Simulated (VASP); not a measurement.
Runs of VASP 6.6.1 on Br. The structure is that of space group I4/mmm (No. 139), or close to it. The cells are those of the table. 

```tsv
cell	gap on the mesh (eV)	pressure (GPa)
a = 4.185 Å, angles 142.3, 142.3, 54.3°, 1 atom	none	(a)
a = 4.050 Å, angles 140.3, 140.3, 57.4°, 1 atom	none	4.4
a = 3.789 Å, angles 135.9, 135.9, 64.1°, 1 atom	none	1.0
a = 3.807 Å, angles 135.4, 135.4, 64.9°, 1 atom	none	-0.7
a = 3.935 Å, angles 137.6, 137.6, 61.5°, 1 atom	none	(b)
a = 3.702 Å, angles 132.4, 132.4, 69.5°, 1 atom	none	-2.3
a = 3.918 Å, angles 138.2, 138.2, 60.6°, 1 atom	none	(c)
a = 3.683 Å, angles 133.0, 133.0, 68.7°, 1 atom	none	-1.2
```

Alike in all rows: task single point; level PBE+D3(BJ); potentials or basis VASP PAW PBE potentials, release 64 (Br); no spin polarisation; k mesh 22 × 22 × 22; cutoff (eV) 520; smearing gaussian 0.15 eV.

**Question.** Fill in the values left out.

**Answer.** (a) 7.0; (b) 0.4; (c) 2.4.

Caveats: an odd number of electrons without spin polarisation forces a metal; a magnetic or distorted state may lie lower; the stress differs along the axes, from -1 to 11 GPa (at least some runs); the stress differs along the axes, from -0 to 7 GPa (at least some runs); the stress differs along the axes, from -3 to 3 GPa (at least some runs); the stress differs along the axes, from -6 to 5 GPa (at least some runs); the stress differs along the axes, from -4 to 5 GPa (at least some runs).

A k mesh can miss the band edges, and the runs leave out spin-orbit coupling on Br.

A gap of «none» marks levels without a gap at the run's occupations.

Time and hardware: 8 timed runs behind this (PBE+D3(BJ) single point) took 2.1 to 3.9 min of wall time each (median 3.4 min), on one MPI rank of Intel Xeon Platinum 8488C (Sapphire Rapids). Launch command: `mpirun -np 1 vasp_std > vasp.out`. The hosts were shared with other jobs, which can slow a run.
